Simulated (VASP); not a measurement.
Here is a VASP 6.6.1 calculation.

INCAR

```
SYSTEM = Sr2Tl
  ALGO = Fast
  EDIFF = 1E-7
  ENCUT = 520
  GGA = PE
  ISIF = 2
  ISMEAR = 0
  LASPH = .TRUE.
  LCHARG = .FALSE.
  LREAL = .FALSE.
  LWAVE = .FALSE.
  NBANDS = 42
  NELM = 80
  PREC = Accurate
  SIGMA = 0.1
```

File KPOINTS:

```
k-points
0
G
  4 4 4
  0 0 0
```

The input POSCAR:

```
Sr2Tl
1.0
   -3.3452302139      3.3452302139      6.2954540723
    3.3452302139     -3.3452302139      6.2954540723
    3.3452302139      3.3452302139     -6.2954540723
Sr Tl
4 2
Direct
    0.2688272138      0.2688272138      0.0000000000
    1.0188272138      0.5188272138      0.5000000000
    0.4811727862     -0.0188272138      0.5000000000
    0.7311727862      0.7311727862      0.0000000000
    0.0000000000      0.0000000000      0.0000000000
    0.7500000000      0.2500000000      0.5000000000
```

Potentials or basis: VASP PAW PBE potentials, release 64 (Sr_sv, Tl_d).

Run with:

```sh
$ cat potpaw_PBE.64/Sr_sv/POTCAR potpaw_PBE.64/Tl_d/POTCAR > POTCAR
$ mpirun -np 1 vasp_std > vasp.out
```

(1) Estimate the band gap on the k mesh.

(2) What does it give for the largest force?

Results:

(1) zero (bands 33 and 34 overlap by 0.72 eV).

(2) 0.011 eV/Å.

Caveat: spin-orbit coupling is left out, which moves the levels of the heavy elements.

Run time: the PBE single point behind this (6 atoms in its input) needed 6.8 min on one MPI rank of AMD EPYC 9R45 (Zen 5). The host was shared, so the time is rough.
